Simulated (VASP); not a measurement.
# Mo (P6/mmm) in VASP: single point with r2SCAN

Aim: the single point of Mo with r2SCAN.

All numbers are computed with VASP 6.6.1; they aren't measurements. Logs are shortened: lines on timing, memory, paths and dates and some standing lists are left out, and cuts for length are marked.

## 1. The cell of the first run

Symmetry: P6/mmm, No. 191, hexagonal system. The conventional cell has a = 2.749 Å, b = 2.749 Å, c = 10.886 Å, α = 90.00°, β = 90.00°, γ = 120.00°. Within 3.3 Å of Mo (site symmetry 6mm) lie 8 Mo at 2.53 to 3.28 Å. Within 3.3 Å of Mo (site symmetry 6mm) lie 8 Mo at 2.53 to 2.75 Å.

This isn't the form of Mo at room conditions, which is bcc.

## 2. Single point, r2SCAN (the distance across one plane changed)

Input file POSCAR:

```
Mo
1.0
   -2.7488179299      0.0000000000      0.0000000000
   -1.3744089650     -2.3805461577      0.0000000000
    0.0000000000      0.0000000000     10.8856021769
Mo
4
Direct
    0.0000000000      1.0000000000      0.8147139461
    0.0000000000      1.0000000000      0.1163877066
    0.0000000000      1.0000000000      0.3491631197
    0.0000000000      1.0000000000      0.5819385329
```

Input file INCAR.step1:

```
SYSTEM = Mo
ALGO = Normal
EDIFF = 1E-4
ENCUT = 520
GGA = PE
ISMEAR = 0
LASPH = .True.
LCHARG = .False.
LREAL = .False.
LWAVE = .True.
NBANDS = 36
NELM = 100
PREC = Accurate
SIGMA = 0.15
```

Input file INCAR.step2:

```
SYSTEM = Mo
ALGO = Normal
EDIFF = 1E-7
ENCUT = 520
ISIF = 2
ISMEAR = 0
ISTART = 1
LASPH = .True.
LCHARG = .False.
LMIXTAU = .True.
LREAL = .False.
LWAVE = .False.
METAGGA = R2SCAN
NBANDS = 36
NELM = 100
PREC = Accurate
SIGMA = 0.15
```

Input file KPOINTS:

```
k-points
0
Gamma
  24 24 6
  0 0 0
```

Potentials or basis: VASP PAW PBE potentials, release 64 (Mo_sv).

On the command line:

```sh
> cat potpaw_PBE.64/Mo_sv/POTCAR > POTCAR
> cp INCAR.step1 INCAR
> mpirun -np 1 vasp_std > vasp.out
> cp INCAR.step2 INCAR
> mpirun -np 1 vasp_std > vasp.out
```

OUTCAR:

```text
SYSTEM = Mo
   EDIFF = 1E-7
   ENCUT = 520
   ISIF = 2
   ISMEAR = 0
   ISTART = 1
   LASPH = .True.
   LREAL = .False.
   METAGGA = R2SCAN
   NELM = 100
   PREC = Accurate

 ion  position               nearest neighbor table
   1  0.000  0.000  0.815-   4 2.53   2 3.28
   2  0.000  0.000  0.116-   3 2.53   1 3.28
   3  0.000  0.000  0.349-   2 2.53   4 2.53
   4  0.000  0.000  0.582-   3 2.53   1 2.53

  LATTYP: Found a hexagonal cell.
 ALAT       =     2.7488179299
 C/A-ratio  =     3.9601030168

  Lattice vectors:

 A1 = (   1.3744089650,   2.3805461577,   0.0000000000)
 A2 = (  -2.7488179299,   0.0000000000,   0.0000000000)
 A3 = (   0.0000000000,   0.0000000000,  10.8856021769)

Analysis of symmetry for initial positions (statically):
=====================================================================
 Subroutine PRICEL returns:
 Original cell was already a primitive cell.

 Routine SETGRP: Setting up the symmetry group for a
 hexagonal supercell.

 Subroutine GETGRP returns: Found 24 space group operations
 (whereof 12 operations were pure point group operations)
 out of a pool of 24 trial point group operations.

The static configuration has the point symmetry C_6v.
 The point group associated with its full space group is D_6h.

Analysis of symmetry for dynamics (positions and initial velocities):
=====================================================================
 Subroutine PRICEL returns:
 Original cell was already a primitive cell.

 Routine SETGRP: Setting up the symmetry group for a
 hexagonal supercell.

 Subroutine GETGRP returns: Found 24 space group operations
 (whereof 12 operations were pure point group operations)
 out of a pool of 24 trial point group operations.

The dynamic configuration has the point symmetry C_6v.
 The point group associated with its full space group is D_6h.

 Subroutine INISYM returns: Found 24 space group operations
 (whereof 12 operations are pure point group operations),
 and found     1 'primitive' translations

----------------------------------------------------------------------------------------

                                     Primitive cell

  volume of cell :      71.2320

  direct lattice vectors                    reciprocal lattice vectors
    -2.748817930  0.000000000  0.000000000    -0.363792738  0.210035835  0.000000000
    -1.374408965 -2.380546158  0.000000000     0.000000000 -0.420071670  0.000000000
     0.000000000  0.000000000 10.885602177     0.000000000  0.000000000  0.091864463

  length of vectors
     2.748817930  2.748817930 10.885602177     0.420071670  0.420071670  0.091864463

  position of ions in fractional coordinates (direct lattice)
     0.000000000  0.000000000  0.814713946
     0.000000000  0.000000000  0.116387707
     0.000000000  0.000000000  0.349163120
     0.000000000  0.000000000  0.581938533

  ion indices of the primitive-cell ions
   primitive index   ion index
                 1           1
                 2           2
                 3           3
                 4           4

----------------------------------------------------------------------------------------

 KPOINTS: k-points

Automatic generation of k-mesh.
 Grid dimensions read from file:
 generate k-points for:   24   24    6

 Generating k-lattice:

  Cartesian coordinates                     Fractional coordinates (reciprocal lattice)
    -0.015158031  0.008751493  0.000000000     0.041666667  0.000000000  0.000000000
     0.000000000 -0.017502986  0.000000000     0.000000000  0.041666667  0.000000000
     0.000000000  0.000000000  0.015310744     0.000000000  0.000000000  0.166666667

  Length of vectors
     0.017502986  0.017502986  0.015310744

  Shift w.r.t. Gamma in fractional coordinates (k-lattice)
     0.000000000  0.000000000  0.000000000

 Subroutine IBZKPT returns following result:
 ===========================================

 Found    244 irreducible k-points:

 Following reciprocal coordinates:
            Coordinates               Weight
  0.000000  0.000000  0.000000      1.000000
  0.041667  0.000000  0.000000      6.000000
  0.083333 -0.000000  0.000000      6.000000
  0.125000  0.000000  0.000000      6.000000
  0.166667  0.000000  0.000000      6.000000
  0.208333 -0.000000  0.000000      6.000000
[... 16 lines left out ...]
  0.458333  0.041667  0.000000     12.000000
  0.500000  0.041667  0.000000     12.000000
 [... further k-points ...]
   k-points           NKPTS =    244   k-points in BZ     NKDIM =    244   number of bands    NBANDS=     36
   number of dos      NEDOS =    301   number of ions     NIONS =      4
   total plane-waves  NPLWV =  33600
   dimension x,y,z NGX =    20 NGY =   20 NGZ =   84
   dimension x,y,z NGXF=    40 NGYF=   40 NGZF=  168
   ions per type =               4
   NGX,Y,Z   is equivalent  to a cutoff of  12.10, 12.10, 12.83 a.u.
   NGXF,Y,Z  is equivalent  to a cutoff of  24.19, 24.19, 25.66 a.u.
 SYSTEM =  Mo
   PREC   = accura    normal or accurate (medium, high low for compatibility)
   ISTART =      1    job   : 0-new  1-cont  2-samecut
   ICHARG =      0    charge: 1-file 2-atom 10-const
   ISPIN  =      1    spin polarized calculation?
   LNONCOLLINEAR =      F non collinear calculations
   LSORBIT =      F    spin-orbit coupling
   LASPH  =      T    aspherical Exc in radial PAW
   ENCUT  =  520.0 eV  38.22 Ry    6.18 a.u.   5.11  5.11 20.24*2*pi/ulx,y,z
   NELM   =    100;   NELMIN=  2; NELMDL=  0     # of ELM steps
   EDIFF  = 0.1E-06   stopping-criterion for ELM
   LREAL  =      F    real-space projection
   EDIFFG = 0.1E-05   stopping-criterion for IOM
   NSW    =      0    number of steps for IOM
   IBRION =     -1    ionic relax: 0-MD 1-quasi-New 2-CG
   NFREE  =      0    steps in history (QN), initial steepest desc. (CG)
   ISIF   =      2    stress and relaxation
   ISYM   =      2    0-nonsym 1-usesym 2-fastsym
   POTIM  = 0.5000    time-step for ionic-motion
   TEBEG  =    0.0;   TEEND  =   0.0 temperature during run
   PSTRESS=    0.0 pullay stress
   NELECT =      56.0000    total number of electrons
   NUPDOWN=      -1.0000    fix difference up-down
   EMIN   =  10.00;   EMAX   =-10.00  energy-range for DOS
   EFERMI =   0.00;   METHOD = LEGACY
   ISMEAR =     0;   SIGMA  =   0.15  broadening in eV -4-tet -1-fermi 0-gaus
   EFERMI_NEDOS =   21; number of points for ismear=-14 and -15
   IALGO  =     38    algorithm
   IMIX   =      4    mixing-type and parameters
     AMIX     =   0.40;   BMIX     =  1.00
     AMIX_MAG =   1.60;   BMIX_MAG =  1.00
  volume/ion in A,a.u.               =      17.81       120.17
  Fermi-wavevector in a.u.,A,eV,Ry     =   1.510935  2.855253 31.061081  2.282925
  Thomas-Fermi vector in A             =   2.621059
   LORBIT       =      0    0 simple, 1 ext, 2 COOP (PROOUT), +10 PAW based schemes
   METAGGA = R2SCAN    functional components
   LHFCALC =     F    Hartree Fock is set to
   AEXX    =    0.0000 exact exchange contribution
   IVDW    =     0    specifies the selected vdW correction
   LEPSILON=     F    determine dielectric tensor
   LRPA    =     F    only Hartree local field effects (RPA)
 non-spin polarized calculation
 Gauss-broadening in eV      SIGMA  =   0.15
  energy-cutoff  :      520.00
  volume of cell :       71.23
 maximum number of plane-waves:      1941
   NGX = 11   NGY = 11   NGZ = 41

 number of electron      56.0000016 magnetization

 Free energy of the ion-electron system (eV)
  ---------------------------------------------------
  ext. energy  EPLUGINS =         0.00000000
  ---------------------------------------------------
  free energy    TOTEN  =       -99.84929284 eV

  energy without entropy =      -99.80226792  energy(sigma->0) =      -99.82578038

 E-fermi :  10.5282     XC(G=0): -13.6156

 val. band max:       10.5274516705   @ k =   0.4167   0.0417   0.0000
 cond. band min:      10.5300867031   @ k =  -0.3750   0.2500   0.5000
 fundamental gap:      0.0026350327
 Fermi energy:        10.5282031457

 k-point     1 :       0.0000    0.0000    0.0000
  band No.  band energies     occupation
      1     -52.5049      2.00000
      2     -52.4630      2.00000
      3     -52.3617      2.00000
      4     -52.2537      2.00000
      5     -26.6539      2.00000
      6     -26.1653      2.00000
[... 28 lines left out ...]
     35      12.5487      0.00000
     36      12.5487      0.00000

 k-point     2 :       0.0417    0.0000    0.0000
  band No.  band energies     occupation
      1     -52.5010      2.00000
      2     -52.4592      2.00000
      3     -52.3579      2.00000
      4     -52.2499      2.00000
      5     -26.6496      2.00000
      6     -26.1616      2.00000
[... 28 lines left out ...]
     35      12.4356      0.00000
     36      12.5288      0.00000

 k-point     3 :       0.0833   -0.0000    0.0000
  band No.  band energies     occupation
      1     -52.4896      2.00000
      2     -52.4479      2.00000
      3     -52.3467      2.00000
      4     -52.2389      2.00000
      5     -26.6367      2.00000
      6     -26.1506      2.00000
[... 28 lines left out ...]
     35      12.4714      0.00000
     36      12.5624      0.00000

 k-point     4 :       0.1250    0.0000    0.0000
  band No.  band energies     occupation
      1     -52.4713      2.00000
      2     -52.4299      2.00000
      3     -52.3289      2.00000
      4     -52.2213      2.00000
      5     -26.6163      2.00000
      6     -26.1331      2.00000
[... 28 lines left out ...]
     35      12.3831      0.00000
     36      12.8930      0.00000

 k-point     5 :       0.1667    0.0000    0.0000
  band No.  band energies     occupation
      1     -52.4474      2.00000
      2     -52.4065      2.00000
      3     -52.3056      2.00000
      4     -52.1983      2.00000
      5     -26.5895      2.00000
      6     -26.1102      2.00000
[... 655 lines left out ...]
 k-point    22 :       0.4167    0.0417    0.0000
  band No.  band energies     occupation
      1     -52.2945      2.00000
      2     -52.2561      2.00000
      3     -52.1562      2.00000
      4     -52.0510      2.00000
      5     -26.4181      2.00000
      6     -26.2957      2.00000
[... 28 lines left out ...]
     35      13.9063      0.00000
     36      14.2984      0.00000

 k-point    23 :       0.4583    0.0417    0.0000
  band No.  band energies     occupation
      1     -52.2791      2.00000
      2     -52.2410      2.00000
      3     -52.1412      2.00000
      4     -52.0362      2.00000
      5     -26.4008      2.00000
      6     -26.3813      2.00000
[... 28 lines left out ...]
     35      14.4331      0.00000
     36      14.8145      0.00000

 k-point    24 :       0.5000    0.0417    0.0000
  band No.  band energies     occupation
      1     -52.2711      2.00000
      2     -52.2331      2.00000
      3     -52.1334      2.00000
      4     -52.0285      2.00000
      5     -26.4254      2.00000
      6     -26.3917      2.00000
[... 28 lines left out ...]
     35      14.9120      0.00000
     36      15.1050      0.00000

 [... further k-points ...]

------------------------ aborting loop because EDIFF is reached ----------------------------------------

  FORCE on cell =-STRESS in cart. coord.  units (eV):
  Direction    XX          YY          ZZ          XY          YZ          ZX
  --------------------------------------------------------------------------------------
  -------------------------------------------------------------------------------------
  Total       -0.7563991     -0.7563991     -5.1838323     -0.0000000     -0.0000000     -0.0000000
  in kB      -17.0132222    -17.0132222   -116.5967608     -0.0000000     -0.0000000     -0.0000000
  external PRESSURE =     -50.2077350 kB  Pullay stress =       0.0000000 kB

 VOLUME and BASIS-vectors are now :
 -----------------------------------------------------------------------------
  energy-cutoff  :      520.00
  volume of cell :       71.23
      direct lattice vectors                 reciprocal lattice vectors
    -2.748817930  0.000000000  0.000000000    -0.363792738  0.210035835  0.000000000
    -1.374408965 -2.380546158  0.000000000     0.000000000 -0.420071670  0.000000000
     0.000000000  0.000000000 10.885602177     0.000000000  0.000000000  0.091864463

 POSITION                                       TOTAL-FORCE (eV/Angst)
 -----------------------------------------------------------------------------------
      0.00000      0.00000      8.86865        -0.000000      0.000000      0.823693
      0.00000      0.00000      1.26695         0.000000      0.000000     -0.823693
      0.00000      0.00000      3.80085        -0.000000      0.000000     -0.551421
      0.00000      0.00000      6.33475         0.000000     -0.000000      0.551421
 -----------------------------------------------------------------------------------
    total drift:                               -0.000000     -0.000000      0.000040

  FREE ENERGIE OF THE ION-ELECTRON SYSTEM (eV)
  ---------------------------------------------------
  free  energy   TOTEN  =       -99.8492928422 eV

  energy  without entropy=      -99.8022679242  energy(sigma->0) =      -99.82578038
```

Run time: 76 min. Hardware: 1 thread of Oxide Virtual Turin-like, shared host; peak memory 0.48 GiB.

Results:

* Free energy: -99.8493 eV
* Pressure: -5.0 GPa
* Largest force: 0.824 eV/Å
* Band gap on the k mesh: zero (bands 28 and 29 overlap by 1.50 eV)

Forces in eV/Å, atoms in the order of the input:
```
Mo   0.000  0.000  0.824
Mo   0.000  0.000 -0.824
Mo   0.000  0.000 -0.551
Mo   0.000  0.000  0.551
```

Caveat: the cell differs from its parent crystal (the distance across one plane changed); the stress differs along the axes, from -12 to -2 GPa; the PAW data sets were made with another functional, which shifts forces and pressure a little.
